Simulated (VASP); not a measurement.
Set up this calculation in VASP 6.6.1, as the native input.

```yaml
Task: single point
Functional: PBE
Potentials_or_basis: VASP PAW PBE potentials, release 64 (Fe, Pt)
Cutoff: 520 eV
k_mesh: 12 × 12 × 10
Occupations: gaussian, width 0.05 eV
Spin: collinear spin, ferromagnetic start
Starting_moments: "[3.39, 0.0] μB"
Dipole_correction: no
Further_INCAR_settings: ALGO = Fast; EDIFF = 1e-07; NBANDS = 20
```

The structure of FePt lies in POSCAR:

```
FePt
1.0
    2.7965456024      0.0000000000      0.0000000000
    0.0000000000      2.7965456024      0.0000000000
    0.0000000000      0.0000000000      3.8388975744
Fe Pt
1 1
Direct
    0.5000000000      0.5000000000      0.5000000000
    0.0000000000      0.0000000000      0.0000000000
```

One way to write it, as run:

INCAR

```
SYSTEM = FePt
ALGO = Fast
EDIFF = 1E-7
ENCUT = 520
GGA = PE
ISIF = 2
ISMEAR = 0
ISPIN = 2
LASPH = .True.
LCHARG = .False.
LMAXMIX = 4
LORBIT = 11
LREAL = .False.
LWAVE = .False.
MAGMOM = 3.39 0
NBANDS = 20
NELM = 150
PREC = Accurate
SIGMA = 0.05
```

KPOINTS

```
k-points
0
Gamma
  12 12 10
  0 0 0
```

Potentials or basis: VASP PAW PBE potentials, release 64 (Fe, Pt).

Run with:

```console
$ cat potpaw_PBE.64/Fe/POTCAR potpaw_PBE.64/Pt/POTCAR > POTCAR
$ mpirun -np 1 vasp_std > vasp.out
```

Results of the run:

```json
{
  "Pressure": "-11.7 GPa",
  "Net moment": "3.43 μB per cell",
  "Site moments": "Fe +3.08; Pt +0.34 μB",
  "Valence electrons inside the program's atomic spheres": "Fe 6.83; Pt 9.26"
}
```

Caveat: the cell stands under tension.

Wall time 2.7 min on 1 thread of Intel(R) Xeon(R) Platinum 8488C (Sapphire Rapids), on a shared host, peak memory 0.28 GiB.
